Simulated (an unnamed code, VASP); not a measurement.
ZnS in VASP and in the unnamed code

```
CELL_PARAMETERS angstrom
3.76865 0.00000 0.00000
-1.88433 3.26375 0.00000
0.00000 0.00000 6.24574
ATOMIC_POSITIONS crystal
Zn 0.33333 0.66667 0.00539
Zn 0.66667 0.33333 0.50539
S 0.33333 0.66667 0.37961
S 0.66667 0.33333 0.87961
```

Change from the starting cell: strain -0.0100 x Voigt [1, 1, 0, 0, 0, 0], atoms carried along.

Alike in both runs: task single point; functional r2SCAN; k mesh 6 × 6 × 4; occupations gaussian, width 0.05 eV; no spin polarisation.

|  | VASP | unnamed code |
| --- | --- | --- |
| version | VASP 6.6.1 | unnamed code |
| potentials or method | VASP PAW PBE potentials, release 64 (Zn, S) | scalar-relativistic, plane waves, PAW |
| plane-wave cutoff (eV) | 520 | 500 |
| valence electrons in the cell | 36 | 36 |

|  | VASP | unnamed code | unnamed code less VASP |
| --- | --- | --- | --- |
| gap on the k mesh at the Fermi level (eV) | 2.86 | 2.84 | -0.011 |
| least direct gap on the mesh (eV) | 2.86 | 2.84 | -0.011 |
| pressure (GPa) | 1.7 | 1.6 | -0.07 |
| traceless stress, the component that is largest in VASP (GPa) | -1.09 | -1.04 | +0.049 |
| rms of the force components (eV/Å) | 0.044 | 0.044 | -0.0008 |

VASP's potentials were made for PBE, not for r2SCAN. Atom by atom the forces differ by 0.001 eV/Å (rms over components).

How long it took:

- unnamed code: 6.5 s of wall time on 1 thread of an Intel Xeon at 2.7 GHz, started by `dft run input.yaml --threads 1 --pin off --max-ram 2560MiB --backend cpu --events-out ev --progress --plain --runs-dir out`.

Each time is that of a single run on a host shared with other jobs, which can slow it. A run may also have computed things that aren't shown. The unnamed code was a development build.
